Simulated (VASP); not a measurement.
Set up this calculation in VASP 6.6.1, as the native input.

- Task: electric field gradients
- Functional: PBE
- Potentials or basis: VASP PAW PBE potentials, release 64 (Ag)
- Cutoff: 520 eV
- k mesh: 11 × 11 × 11
- Occupations: fermi-dirac, width 0.05 eV
- Spin: no spin polarisation
- Dipole correction: no
- Further INCAR settings: ALGO = Normal; EDIFF = 1e-08; NBANDS = 18

The structure of Ag lies in POSCAR:

```
Ag
1.0
    0.0000000000      3.1492628698      3.1492628698
    3.1492628698      0.0000000000      3.1492628698
    3.1492628698      3.1492628698      0.0000000000
Ag
2
Direct
    0.0000000000      0.0000000000      0.0000000000
    0.2500000000      0.2500000000      0.2500000000
```

This isn't the form of Ag at room conditions, which is fcc.

One way to write it, as run:

INCAR

```
SYSTEM = Ag
ALGO = Normal
EDIFF = 1E-8
ENCUT = 520
GGA = PE
ISIF = 2
ISMEAR = -1
LASPH = .True.
LCHARG = .False.
LEFG = .True.
LREAL = .False.
LWAVE = .False.
NBANDS = 18
NELM = 100
PREC = Accurate
SIGMA = 0.05
```

KPOINTS

```
k-points
0
Gamma
  11 11 11
  0 0 0
```

Potentials or basis: VASP PAW PBE potentials, release 64 (Ag).

Command:

```console
$ cat potpaw_PBE.64/Ag/POTCAR > POTCAR
$ mpirun -np 1 vasp_std > vasp.out
```

Results of the run:

```
Pressure                                : -1.1 GPa
Band gap on the k mesh                  : zero (bands 11 and 12 overlap by 0.44 eV)
Largest electric field gradient by atom : zero within the noise of the run
```

Run time: 77 s on 1 thread of Intel Xeon 8259CL, with other jobs on the host, peak memory 0.22 GiB.
